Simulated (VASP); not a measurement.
# VInC4N4 (P-43m) in VASP: a series of runs, part 2 of 2

VASP 6.6.1. The steps go on from the part before.

## 3. Single point, PBE, collinear spin, ferromagnetic start

This run uses another cell than the first one, of 21.46 Å³/atom.

INCAR

```
SYSTEM = VInC4N4
PREC     = Accurate       ! precision mode
ENCUT    = 520            ! plane-wave cutoff, eV
EDIFF    = 1E-7           ! SCF threshold, eV
ISMEAR   = 0              ! smearing method
SIGMA    = 0.1            ! smearing width, eV
LREAL    = .False.        ! projectors in reciprocal space
LASPH    = .True.         ! aspherical terms in the spheres
NELM     = 150            ! most SCF steps
ALGO     = Normal         ! electronic algorithm
ISIF     = 2              ! what is computed and relaxed
LWAVE    = .False.        ! write WAVECAR
LCHARG   = .False.        ! write CHGCAR
ISPIN    = 2              ! spin polarisation
MAGMOM   = 2 0 0 0 0 0 0 0 0 0 ! initial moments
LORBIT   = 11             ! projections on sites
LMAXMIX  = 4              ! l up to which the mixer works
GGA      = PE             ! functional
NBANDS   = 46             ! bands
```

KPOINTS

```
regular mesh
0
Gamma
  4 4 4
  0 0 0
```

POSCAR

```
VInC4N4
1.0
    5.9865449400      0.0000000000      0.0000000000
    0.0000000000      5.9865449400      0.0000000000
    0.0000000000      0.0000000000      5.9865449400
V In C N
1 1 4 4
Direct
    0.0000000000      0.0000000000      0.0000000000
    0.5000000000      0.5000000000      0.5000000000
    0.1848780000      0.1848780000      0.1848780000
    0.1848780000      0.8151220000      0.8151220000
    0.8151220000      0.1848780000      0.8151220000
    0.8151220000      0.8151220000      0.1848780000
    0.2977143400      0.2977143400      0.2977143400
    0.2977143400      0.7022856600      0.7022856600
    0.7022856600      0.2977143400      0.7022856600
    0.7022856600      0.7022856600      0.2977143400
```

Potentials or basis: VASP PAW PBE potentials, release 64 (V_sv, In_d, C, N).

The run is started by

```console
> cat potpaw_PBE.64/V_sv/POTCAR potpaw_PBE.64/In_d/POTCAR potpaw_PBE.64/C/POTCAR potpaw_PBE.64/N/POTCAR > POTCAR
> mpirun -np 1 vasp_std > vasp.out
```

Wall time 3 min (1 thread of AMD EPYC 9R45 (Zen 5), shared host); peak memory 0.47 GiB.

The run converged. Its results:

```yaml
Free_energy: -76.5512 eV
Pressure: 4.3 GPa
Largest_force: 2.631 eV/Å
Band_gap_on_the_k_mesh: 0.26 eV (least direct gap 0.38 eV)
Net_moment: 0.00 μB per cell
Valence_electrons_inside_the_program's_atomic_spheres: V 11.95; In 11.38; C 2.61; N 3.92
```

Forces on the atoms (eV/Å):
```
V    0.000  0.000  0.000
In   0.000  0.000  0.000
C   -0.674 -0.674 -0.674
C   -0.674  0.674  0.674
C    0.674 -0.674  0.674
C    0.674  0.674 -0.674
N    1.519  1.519  1.519
N    1.519 -1.519 -1.519
N   -1.519  1.519 -1.519
N   -1.519 -1.519  1.519
```

Levels at points of the mesh, in eV from the valence-band top:
Spin up:
| k point | band 27 | band 28 | band 29 | band 30 | band 31 | band 32 | band 33 | band 34 | band 35 | band 36 |
| --- | --- | --- | --- | --- | --- | --- | --- | --- | --- | --- |
| (0.00, 0.00, 0.00) | -4.87 | -4.87 | -4.87 | -0.12 | -0.12 | 0.26 | 0.26 | 0.26 | 2.07 | 3.99 |
| (0.50, 0.00, 0.00) | -5.05 | -4.84 | -4.84 | -0.24 | 0.00 | 0.57 | 0.73 | 0.73 | 2.21 | 2.95 |
| (0.50, 0.50, 0.00) | -4.88 | -4.88 | -4.85 | -0.23 | -0.03 | 0.75 | 0.87 | 0.87 | 2.05 | 2.89 |
| (0.50, 0.50, 0.50) | -4.82 | -4.82 | -4.82 | -0.12 | -0.12 | 0.63 | 0.63 | 0.63 | 2.06 | 3.87 |
Spin down:
```
           k point  band 27  band 28  band 29  band 30  band 31  band 32  band 33  band 34  band 35  band 36
(0.00, 0.00, 0.00)    -4.87    -4.87    -4.87    -0.12    -0.12     0.26     0.26     0.26     2.07     3.99
(0.50, 0.00, 0.00)    -5.05    -4.84    -4.84    -0.24     0.00     0.57     0.73     0.73     2.21     2.95
(0.50, 0.50, 0.00)    -4.88    -4.88    -4.85    -0.23    -0.03     0.75     0.87     0.87     2.05     2.89
(0.50, 0.50, 0.50)    -4.82    -4.82    -4.82    -0.12    -0.12     0.63     0.63     0.63     2.06     3.87
```

Caveat: the cell stands under pressure; the moments typed at the start vanished in this run; spin-orbit coupling is left out, which moves the levels of the heavy elements; forces of over 1 eV/Å act on the atoms, so gaps and moduli don't describe the material at rest. A k mesh can miss the band edges.

## 4. Single point, PBE, collinear spin, ferromagnetic start

INCAR

```
ALGO = Normal
EDIFF = 1E-6
ENCUT = 520
GGA = PE
ISIF = 2
ISMEAR = 0
ISPIN = 2
LASPH = True
LCHARG = False
LMAXMIX = 4
LORBIT = 11
LREAL = False
LWAVE = False
MAGMOM = 2 0 0 0 0 0 0 0 0 0
NBANDS = 46
NELM = 150
PREC = Accurate
SIGMA = 0.1
```

KPOINTS

```
k-points
0
Gamma
  4 4 4
```

POSCAR

```
VInC4N4
1.0
    6.0637661636      0.0000000000      0.0000000000
    0.0000000000      6.0637661636      0.0000000000
    0.0000000000      0.0000000000      6.0637661636
V In C N
1 1 4 4
Direct
    0.0000000000      0.0000000000      0.0000000000
    0.5000000000      0.5000000000      0.5000000000
    0.1892633734      0.1892633734      0.1892633734
    0.1892633734      0.8107366266      0.8107366266
    0.8107366266      0.1892633734      0.8107366266
    0.8107366266      0.8107366266      0.1892633734
    0.3022413242      0.3022413242      0.3022413242
    0.3022413242      0.6977586758      0.6977586758
    0.6977586758      0.3022413242      0.6977586758
    0.6977586758      0.6977586758      0.3022413242
```

Potentials or basis: VASP PAW PBE potentials, release 64 (V_sv, In_d, C, N).

The run is started by

```console
> cat potpaw_PBE.64/V_sv/POTCAR potpaw_PBE.64/In_d/POTCAR potpaw_PBE.64/C/POTCAR potpaw_PBE.64/N/POTCAR > POTCAR
> mpirun -np 1 vasp_std > vasp.out
```

OUTCAR:

```text
EDIFF = 1E-6
   ENCUT = 520
   GGA = PE
   ISIF = 2
   ISMEAR = 0
   ISPIN = 2
   LASPH = True
   LORBIT = 11
   LREAL = False
   NELM = 150
   PREC = Accurate

 ion  position               nearest neighbor table
   1  0.000  0.000  0.000-   3 1.99   4 1.99   5 1.99   6 1.99
   2  0.500  0.500  0.500-   7 2.08   8 2.08   9 2.08  10 2.08
   3  0.189  0.189  0.189-   7 1.19   1 1.99
   4  0.189  0.811  0.811-   8 1.19   1 1.99
   5  0.811  0.189  0.811-   9 1.19   1 1.99
   6  0.811  0.811  0.189-  10 1.19   1 1.99
   7  0.302  0.302  0.302-   3 1.19   2 2.08
   8  0.302  0.698  0.698-   4 1.19   2 2.08
   9  0.698  0.302  0.698-   5 1.19   2 2.08
  10  0.698  0.698  0.302-   6 1.19   2 2.08
[... 1163 lines left out ...]
      1.83272      4.23105      4.23105         0.163154     -0.163154     -0.163154
      4.23105      1.83272      4.23105        -0.163154      0.163154     -0.163154
      4.23105      4.23105      1.83272        -0.163154     -0.163154      0.163154
 -----------------------------------------------------------------------------------
    total drift:                                0.000000      0.000000     -0.000000

  FREE ENERGIE OF THE ION-ELECTRON SYSTEM (eV)
  ---------------------------------------------------
  free  energy   TOTEN  =       -76.8131161623 eV

  energy  without entropy=      -76.8118008496  energy(sigma->0) =      -76.81245851

 total charge

# of ion       s       p       d       tot
------------------------------------------
    1        2.284   6.217   3.227  11.728
    2        0.638   0.764  10.034  11.436
    3        0.964   1.590   0.000   2.554
    4        0.964   1.590   0.000   2.554
    5        0.964   1.590   0.000   2.554
    6        0.964   1.590   0.000   2.554
    7        1.276   2.629   0.000   3.905
    8        1.276   2.629   0.000   3.905
    9        1.276   2.629   0.000   3.905
   10        1.276   2.629   0.000   3.905
--------------------------------------------------
tot         11.882  23.858  13.261  49.001

 magnetization (x)

# of ion       s       p       d       tot
------------------------------------------
    1       -0.000  -0.000  -0.000  -0.000
    2        0.000   0.000   0.000   0.000
    3        0.000   0.000   0.000   0.000
    4        0.000   0.000   0.000   0.000
    5        0.000   0.000   0.000   0.000
    6        0.000   0.000   0.000   0.000
    7       -0.000   0.000   0.000   0.000
    8       -0.000   0.000   0.000   0.000
    9       -0.000   0.000   0.000   0.000
   10       -0.000   0.000   0.000   0.000
--------------------------------------------------
tot          0.000   0.000  -0.000  -0.000
```

stdout:

```text
POSCAR found type information on POSCAR V InC N
 POSCAR found :  4 types and      10 ions
 scaLAPACK will be used
 LDA part: xc-table for (Slater+PW92), standard interpolation
 POSCAR, INCAR and KPOINTS ok, starting setup
 FFT: planning ... GRIDC
 FFT: planning ... GRID_SOFT
 FFT: planning ... GRID
 WAVECAR not read
 entering main loop
```

Wall time 2.9 min (1 thread of AMD EPYC 9R45 (Zen 5), shared host); peak memory 0.47 GiB.

Results:

```
Free energy                                           : -76.8131 eV
Pressure                                              : 0.4 GPa
Largest force                                         : 0.283 eV/Å
Band gap on the k mesh                                : 0.27 eV (least direct gap 0.38 eV)
Net moment                                            : 0.00 μB per cell
Valence electrons inside the program's atomic spheres : V 11.73; In 11.44; C 2.55; N 3.90
```

Forces on the atoms (eV/Å):
```
V    0.000  0.000  0.000
In   0.000  0.000  0.000
C   -0.154 -0.154 -0.154
C   -0.154  0.154  0.154
C    0.154 -0.154  0.154
C    0.154  0.154 -0.154
N    0.163  0.163  0.163
N    0.163 -0.163 -0.163
N   -0.163  0.163 -0.163
N   -0.163 -0.163  0.163
```

Caveat: the moments typed at the start vanished in this run; spin-orbit coupling is left out, which moves the levels of the heavy elements. A k mesh can miss the band edges.

## 5. The runs side by side

```tsv
spin	cell	k mesh	smearing	gap on the mesh (eV)	pressure (GPa)	moment (μB)	largest force (eV/Å)
off	a = 6.067 Å, 10 atoms, atomic positions A	6 × 6 × 6	gaussian 0.01 eV	0.28	0.3	-	0.29
collinear, ferromagnetic start	a = 5.987 Å, 10 atoms, atomic positions B	4 × 4 × 4	gaussian 0.1 eV	0.26	4.3	0.00	2.63
collinear, ferromagnetic start	a = 6.064 Å, 10 atoms, atomic positions A	4 × 4 × 4	gaussian 0.1 eV	0.27	0.4	0.00	0.28
```

Alike in all rows: task single point; level PBE; potentials or basis VASP PAW PBE potentials, release 64 (V_sv, In_d, C, N); cutoff (eV) 520.

Caveats: spin-orbit coupling is left out, which moves the levels of the heavy elements; the moments typed at the start vanished in this run (at least some runs); the cell stands under pressure (at least some runs); forces of over 1 eV/Å act on the atoms, so gaps and moduli don't describe the material at rest (at least some runs).

Total energies depend on the potentials used, so only differences within one code and one set of settings carry meaning.
